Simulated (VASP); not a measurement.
# TaSi4W (F-43m) in VASP: relaxation of cell and atoms with PBE

Aim: the relaxation of cell and atoms of TaSi4W with PBE.

Everything below comes from runs of VASP 6.6.1. Logs are shortened: lines on timing, memory, paths and dates and some standing lists are left out, and cuts for length are marked.

### Step 1. The cell of the first run

The structure is cubic, space group F-43m (No. 216). The conventional cell has a = 7.046 Å, b = 7.046 Å, c = 7.046 Å, α = 90.00°, β = 90.00°, γ = 90.00°. Within 3.8 Å of Ta (site symmetry -43m) lie 12 Si at 2.92 Å and 4 W at 3.05 Å. Within 3.3 Å of Si (site symmetry 3m) lie 6 Si at 2.48 to 2.51 Å and 3 W at 2.92 Å and 3 Ta at 2.92 Å. W (site symmetry -43m) has 12 Si at 2.92 Å and 4 Ta at 3.05 Å within 3.8 Å.

The cell was generated, and may not be a known phase.

### Step 2. Relaxation of cell and atoms, PBE

INCAR

```
SYSTEM = TaSi4W
  PREC = Accurate
  ENCUT = 500
  EDIFF = 1E-7
  ISMEAR = 0
  SIGMA = 0.2
  LREAL = .FALSE.
  LASPH = .TRUE.
  NELM = 120
  ALGO = Normal
  ISIF = 3
  LWAVE = .FALSE.
  LCHARG = .FALSE.
  GGA = PE
  IBRION = 2
  NSW = 36
  EDIFFG = -0.08
  GGA_COMPAT = .FALSE.
  NELMIN = 4
```

KPOINTS

```
regular mesh
0
G
  4 4 4
  0 0 0
```

POSCAR

```
TaSi4W
1.0
    0.0000000000      3.5229386300      3.5229386300
    3.5229386300      0.0000000000      3.5229386300
    3.5229386300      3.5229386300      0.0000000000
Ta Si W
1 4 1
Direct
    0.2500000000      0.2500000000      0.2500000000
    0.1228275900      0.6257241400      0.6257241400
    0.6257241400      0.1228275900      0.6257241400
    0.6257241400      0.6257241400      0.6257241400
    0.6257241400      0.6257241400      0.1228275900
    0.0000000000      0.0000000000      0.0000000000
```

Potentials or basis: VASP PAW PBE potentials, release 64 (Ta_pv, Si, W_sv).

Run with:

```bash
$ cat potpaw_PBE.64/Ta_pv/POTCAR potpaw_PBE.64/Si/POTCAR potpaw_PBE.64/W_sv/POTCAR > POTCAR
$ mpirun -np 1 vasp_std > vasp.out
```

OUTCAR:

```text
SYSTEM = TaSi4W
   PREC = Accurate
   ENCUT = 500
   EDIFF = 1E-7
   ISMEAR = 0
   LREAL = .FALSE.
   LASPH = .TRUE.
   NELM = 120
   ISIF = 3
   GGA = PE
   IBRION = 2
   NSW = 36
   EDIFFG = -0.08
   NELMIN = 4

 ion  position               nearest neighbor table
   1  0.250  0.250  0.250-   2 2.92   3 2.92   2 2.92   5 2.92   3 2.92   5 2.92   4 2.92   4 2.92
                             4 2.92   2 2.92   3 2.92   5 2.92   6 3.05   6 3.05   6 3.05   6 3.05
   2  0.123  0.626  0.626-   3 2.48   4 2.48   5 2.48   4 2.51   5 2.51   3 2.51   6 2.92   6 2.92
                             6 2.92   1 2.92   1 2.92   1 2.92
   3  0.626  0.123  0.626-   2 2.48   4 2.48   5 2.48   5 2.51   4 2.51   2 2.51   6 2.92   6 2.92
                             6 2.92   1 2.92   1 2.92   1 2.92
   4  0.626  0.626  0.626-   2 2.48   3 2.48   5 2.48   5 2.51   3 2.51   2 2.51   6 2.92   6 2.92
                             6 2.92   1 2.92   1 2.92   1 2.92
   5  0.626  0.626  0.123-   2 2.48   3 2.48   4 2.48   4 2.51   3 2.51   2 2.51   6 2.92   6 2.92
                             6 2.92   1 2.92   1 2.92   1 2.92
   6  0.000  0.000  0.000-   2 2.92   3 2.92   5 2.92   4 2.92   4 2.92   4 2.92   2 2.92   3 2.92
                             5 2.92   2 2.92   3 2.92   5 2.92   1 3.05   1 3.05   1 3.05   1 3.05

  LATTYP: Found a face centered cubic cell.
 ALAT       =     7.0458772600

  Lattice vectors:

 A1 = (   0.0000000000,   3.5229386300,   3.5229386300)
 A2 = (   3.5229386300,   0.0000000000,   3.5229386300)
 A3 = (   3.5229386300,   3.5229386300,   0.0000000000)

Analysis of symmetry for initial positions (statically):
=====================================================================
 Subroutine PRICEL returns:
 Original cell was already a primitive cell.

 Routine SETGRP: Setting up the symmetry group for a
 face centered cubic supercell.

 Subroutine GETGRP returns: Found 24 space group operations
 (whereof 24 operations were pure point group operations)
 out of a pool of 48 trial point group operations.

The static configuration has the point symmetry T_d .

Analysis of symmetry for dynamics (positions and initial velocities):
=====================================================================
 Subroutine PRICEL returns:
 Original cell was already a primitive cell.

 Routine SETGRP: Setting up the symmetry group for a
 face centered cubic supercell.

 Subroutine GETGRP returns: Found 24 space group operations
 (whereof 24 operations were pure point group operations)
 out of a pool of 48 trial point group operations.

The dynamic configuration has the point symmetry T_d .

 Subroutine INISYM returns: Found 24 space group operations
 (whereof 24 operations are pure point group operations),
 and found     1 'primitive' translations

----------------------------------------------------------------------------------------

                                     Primitive cell

  volume of cell :      87.4471

  direct lattice vectors                    reciprocal lattice vectors
     0.000000000  3.522938630  3.522938630    -0.141926969  0.141926969  0.141926969
     3.522938630  0.000000000  3.522938630     0.141926969 -0.141926969  0.141926969
     3.522938630  3.522938630  0.000000000     0.141926969  0.141926969 -0.141926969

  length of vectors
     4.982187590  4.982187590  4.982187590     0.245824720  0.245824720  0.245824720

  position of ions in fractional coordinates (direct lattice)
     0.250000000  0.250000000  0.250000000
     0.122827590  0.625724140  0.625724140
     0.625724140  0.122827590  0.625724140
     0.625724140  0.625724140  0.625724140
     0.625724140  0.625724140  0.122827590
     0.000000000  0.000000000  0.000000000

  ion indices of the primitive-cell ions
   primitive index   ion index
                 1           1
                 2           2
                 3           3
                 4           4
                 5           5
                 6           6

----------------------------------------------------------------------------------------

 KPOINTS: regular mesh

Automatic generation of k-mesh.
 Grid dimensions read from file:
 generate k-points for:    4    4    4

 Generating k-lattice:

  Cartesian coordinates                     Fractional coordinates (reciprocal lattice)
    -0.035481742  0.035481742  0.035481742     0.250000000  0.000000000  0.000000000
     0.035481742 -0.035481742  0.035481742     0.000000000  0.250000000  0.000000000
     0.035481742  0.035481742 -0.035481742     0.000000000  0.000000000  0.250000000

  Length of vectors
     0.061456180  0.061456180  0.061456180

  Shift w.r.t. Gamma in fractional coordinates (k-lattice)
     0.000000000  0.000000000  0.000000000

 Subroutine IBZKPT returns following result:
 ===========================================

 Found      8 irreducible k-points:

 Following reciprocal coordinates:
            Coordinates               Weight
  0.000000  0.000000  0.000000      1.000000
  0.250000  0.000000  0.000000      8.000000
  0.500000  0.000000  0.000000      4.000000
  0.250000  0.250000  0.000000      6.000000
  0.500000  0.250000  0.000000     24.000000
 -0.250000  0.250000  0.000000     12.000000
  0.500000  0.500000  0.000000      3.000000
 -0.250000  0.500000  0.250000      6.000000
   k-points           NKPTS =      8   k-points in BZ     NKDIM =      8   number of bands    NBANDS=     24
   number of dos      NEDOS =    301   number of ions     NIONS =      6
   total plane-waves  NPLWV =  46656
   dimension x,y,z NGX =    36 NGY =   36 NGZ =   36
   dimension x,y,z NGXF=    72 NGYF=   72 NGZF=   72
   ions per type =               1   4   1
   NGX,Y,Z   is equivalent  to a cutoff of  12.01, 12.01, 12.01 a.u.
   NGXF,Y,Z  is equivalent  to a cutoff of  24.03, 24.03, 24.03 a.u.
 SYSTEM =  TaSi4W
   PREC   = accura    normal or accurate (medium, high low for compatibility)
   ISTART =      0    job   : 0-new  1-cont  2-samecut
   ICHARG =      2    charge: 1-file 2-atom 10-const
   ISPIN  =      1    spin polarized calculation?
   LNONCOLLINEAR =      F non collinear calculations
   LSORBIT =      F    spin-orbit coupling
   LASPH  =      T    aspherical Exc in radial PAW
   ENCUT  =  500.0 eV  36.75 Ry    6.06 a.u.   9.08  9.08  9.08*2*pi/ulx,y,z
   NELM   =    120;   NELMIN=  4; NELMDL= -5     # of ELM steps
   EDIFF  = 0.1E-06   stopping-criterion for ELM
   LREAL  =      F    real-space projection
   EDIFFG = -.8E-01   stopping-criterion for IOM
   NSW    =     36    number of steps for IOM
   IBRION =      2    ionic relax: 0-MD 1-quasi-New 2-CG
   NFREE  =      1    steps in history (QN), initial steepest desc. (CG)
   ISIF   =      3    stress and relaxation
   ISYM   =      2    0-nonsym 1-usesym 2-fastsym
   POTIM  = 0.5000    time-step for ionic-motion
   TEBEG  =    0.0;   TEEND  =   0.0 temperature during run
   PSTRESS=    0.0 pullay stress
   NELECT =      41.0000    total number of electrons
   NUPDOWN=      -1.0000    fix difference up-down
   EMIN   =  10.00;   EMAX   =-10.00  energy-range for DOS
   EFERMI =   0.00;   METHOD = LEGACY
   ISMEAR =     0;   SIGMA  =   0.20  broadening in eV -4-tet -1-fermi 0-gaus
   EFERMI_NEDOS =   21; number of points for ismear=-14 and -15
   IALGO  =     38    algorithm
   IMIX   =      4    mixing-type and parameters
     AMIX     =   0.40;   BMIX     =  1.00
     AMIX_MAG =   1.60;   BMIX_MAG =  1.00
  volume/ion in A,a.u.               =      14.57        98.35
  Fermi-wavevector in a.u.,A,eV,Ry     =   1.271806  2.403366 22.007312  1.617492
  Thomas-Fermi vector in A             =   2.404719
   LORBIT       =      0    0 simple, 1 ext, 2 COOP (PROOUT), +10 PAW based schemes
   GGA     = PE    functional components
   LHFCALC =     F    Hartree Fock is set to
   AEXX    =    0.0000 exact exchange contribution
   IVDW    =     0    specifies the selected vdW correction
   LEPSILON=     F    determine dielectric tensor
   LRPA    =     F    only Hartree local field effects (RPA)
 conjugate gradient relaxation of ions
 non-spin polarized calculation
 Gauss-broadening in eV      SIGMA  =   0.20
  energy-cutoff  :      500.00
  volume of cell :       87.45
 maximum number of plane-waves:      2252
   NGX = 19   NGY = 19   NGZ = 19

--------------------------------------- Ionic step        1  -------------------------------------------

 number of electron      40.9999997 magnetization

 Free energy of the ion-electron system (eV)
  ---------------------------------------------------
  ext. energy  EPLUGINS =         0.00000000
  ---------------------------------------------------
  free energy    TOTEN  =       -44.24717906 eV

  energy without entropy =      -44.11147033  energy(sigma->0) =      -44.17932470

------------------------ aborting loop because EDIFF is reached ----------------------------------------

  FORCE on cell =-STRESS in cart. coord.  units (eV):
  Direction    XX          YY          ZZ          XY          YZ          ZX
  --------------------------------------------------------------------------------------
  -------------------------------------------------------------------------------------
  Total       -5.7168171     -5.7168171     -5.7168171     -0.0000000     -0.0000000      0.0000000
  in kB     -104.7417085   -104.7417085   -104.7417085     -0.0000000     -0.0000000      0.0000000
  external PRESSURE =    -104.7417085 kB  Pullay stress =       0.0000000 kB
[... 145 lines left out ...]
  energy  without entropy=      -44.3496943861  energy(sigma->0) =      -44.40224064

--------------------------------------- Ionic step        5  -------------------------------------------

 number of electron      41.0000003 magnetization

 Free energy of the ion-electron system (eV)
  ---------------------------------------------------
  ext. energy  EPLUGINS =         0.00000000
  ---------------------------------------------------
  free energy    TOTEN  =       -44.45518303 eV

  energy without entropy =      -44.34961871  energy(sigma->0) =      -44.40240087

 E-fermi :  11.3856     XC(G=0): -12.4537

 val. band max:       11.3144430719   @ k =   0.5000   0.2500   0.0000
 cond. band min:      11.4079612667   @ k =   0.2500   0.2500   0.0000
 fundamental gap:      0.0935181948
 Fermi energy:        11.3856475895

 k-point     1 :       0.0000    0.0000    0.0000
  band No.  band energies     occupation
      1     -62.9479      2.00000
      2     -27.1717      2.00000
      3     -27.1717      2.00000
      4     -27.1717      2.00000
      5     -23.3312      2.00000
      6     -23.3312      2.00000
[... 238 lines left out ...]
  FREE ENERGIE OF THE ION-ELECTRON SYSTEM (eV)
  ---------------------------------------------------
  free  energy   TOTEN  =       -44.4551830265 eV

  energy  without entropy=      -44.3496187097  energy(sigma->0) =      -44.40240087

 reached required accuracy - stopping structural energy minimisation
```

Run time: 2.6 min. Hardware: 1 thread of Intel Xeon 8481C, shared host; peak memory 0.22 GiB.

What came out:

```yaml
Free_energy: -44.4552 eV
Relaxed_volume: 13.59 Å³/atom
Relaxed_cell: a = 4.867 Å, b = 4.867 Å, c = 4.867 Å, α = 60.00°, β = 60.00°, γ = 60.00°
Space_group_after_relaxing_to_0.1_Å: F-43m (No. 216)
Energy_gained_by_relaxing: 34.7 meV/atom
Ionic_steps: 5
Pressure_after_relaxing: 0.1 GPa
Largest_force_after_relaxing: 0.047 eV/Å
Band_gap_on_the_k_mesh: zero (an odd number of electrons rules out a gap without spin polarisation)
```

Forces in eV/Å, atoms in the order of the input:
```
Ta   0.000  0.000  0.000
Si   0.027 -0.027 -0.027
Si  -0.027  0.027 -0.027
Si   0.027  0.027  0.027
Si  -0.027 -0.027  0.027
W    0.000  0.000  0.000
```

The path:
```csv
step,energy change (eV),largest force (eV/Å),pressure (GPa),volume (Å³)
1,0.0000,0.0990,-10.47,87.45
2,0.0489,0.0497,15.72,75.93
3,-0.2076,0.0952,-0.14,81.65
4,-0.2076,0.0947,0.11,81.53
5,-0.2080,0.0469,0.09,81.53
```

Final structure:
```yaml
crystal:
  lattice:
    - [0.00000, 3.44167, 3.44167]
    - [3.44167, 0.00000, 3.44167]
    - [3.44167, 3.44167, 0.00000]
  atoms:
    - { symbol: Ta, position: [0.25000, 0.25000, 0.25000] }
    - { symbol: Si, position: [0.12443, 0.62519, 0.62519] }
    - { symbol: Si, position: [0.62519, 0.12443, 0.62519] }
    - { symbol: Si, position: [0.62519, 0.62519, 0.62519] }
    - { symbol: Si, position: [0.62519, 0.62519, 0.12443] }
    - { symbol: W, position: [0.00000, 0.00000, 0.00000] }
```

Levels at points of the mesh, in eV from the Fermi level:
| k point | band 17 | band 18 | band 19 | band 20 | band 21 | band 22 | band 23 | band 24 |
| --- | --- | --- | --- | --- | --- | --- | --- | --- |
| (0.00, 0.00, 0.00) | -5.65 | -2.59 | 0.20 | 0.20 | 0.20 | 1.49 | 1.49 | 2.42 |
| (0.50, 0.00, 0.00) | -3.21 | -0.66 | -0.66 | -0.60 | 0.64 | 0.64 | 0.77 | 1.84 |
| (0.50, 0.50, 0.00) | -2.28 | -2.28 | -2.14 | -1.77 | -1.77 | 1.61 | 1.76 | 2.77 |

Caveat: the k points lie up to 0.40 Å⁻¹ apart in the final cell, too coarse for converged energies and pressures of a metal; spin-orbit coupling is left out, which moves the levels of the heavy elements; an odd number of electrons without spin polarisation forces a metal; a magnetic or distorted state may lie lower; the relaxation stopped at a loose force limit of 0.08 eV/Å, so its end isn't a converged minimum.

The gap in the log of VASP goes by the Fermi energy; the results here count the filled bands.